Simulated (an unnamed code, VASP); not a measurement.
# Be in VASP and in the unnamed code

The input INCAR:

```
SYSTEM = Be
ALGO = Fast ; EDIFF = 1E-7
EDIFFG = -0.04 ; ENCUT = 600
GGA = PE ; IBRION = 2
ISIF = 3 ; ISMEAR = 0
LASPH = .True. ; LCHARG = .False.
LREAL = .False. ; LWAVE = .False.
NELM = 100 ; NSW = 90
PREC = Accurate ; SIGMA = 0.1
```

Contents of KPOINTS:

```
k-points
0
Gamma
  10 10 6
  0 0 0
```

Contents of POSCAR:

```
Be
1.0
    1.7601696500      0.0000000000      0.0000000000
    0.0000000000      1.7601696500      0.0000000000
    0.0000000000      0.0000000000      2.9695564400
Be
1
Direct
    0.5000000000      0.5000000000      0.0000000000
```

Input for the unnamed code:

```yaml
crystal:
  lattice:
    - [1.76016965, 0.0, 0.0]
    - [0.0, 1.76016965, 0.0]
    - [0.0, 0.0, 2.96955644]
  atoms:
    - { symbol: Be, position: [0.5, 0.5, 0.0] }
basis:
  ecutwfc: 420
kpoints:
  mp_grid: { grid: [10, 10, 6] }
hamiltonian:
  xc: pbe
scf:
  occupations: { method: gaussian, width: 0.1 }
  lower_state_search: "off"
output:
  forces: true
  stress: true
  eigenvalues: true
relax:
  adjacent_minimum: "off"
  f_tol: 0.04
  max_steps: 70
  cell: { stress_tol: 0.4 }
```

Alike in both runs: task relaxation of cell and atoms; functional PBE; k mesh 10 × 10 × 6; occupations gaussian, width 0.1 eV; no spin polarisation.

|  | VASP | unnamed code |
| --- | --- | --- |
| version | VASP 6.6.1 | unnamed code |
| potentials or method | VASP PAW PBE potentials, release 64 (Be), cutoff 600 eV | scalar-relativistic, plane waves, PAW |
| valence electrons in the cell | 2 | 2 |

```csv
,VASP,unnamed code,unnamed code less VASP
"gap on the k mesh at the Fermi level, each at its own relaxed structure (eV)",none,none,-
relaxed volume (Å³/atom),11.37,11.37,-0.001
relaxed length of the cell vector where the two differ most in proportion (Å),2.818,2.817,-0.0007
```

A gap of «none» marks a metal or a gap that the smearing closes.

Noted on VASP's run: the volume moved by over 15 %.

How long it took:

- unnamed code: 1.7 s of wall time on 1 thread of an Intel Xeon 6975P-C (Granite Rapids), started by `dft run input.yaml --threads 1 --pin off --max-ram 2560MiB --backend cpu --events-out ev --progress --plain --runs-dir out`.

Each time is that of a single run on a shared host, so it is rough. The unnamed code's time covers its whole relaxation, of 7 steps. The unnamed code was a development build.
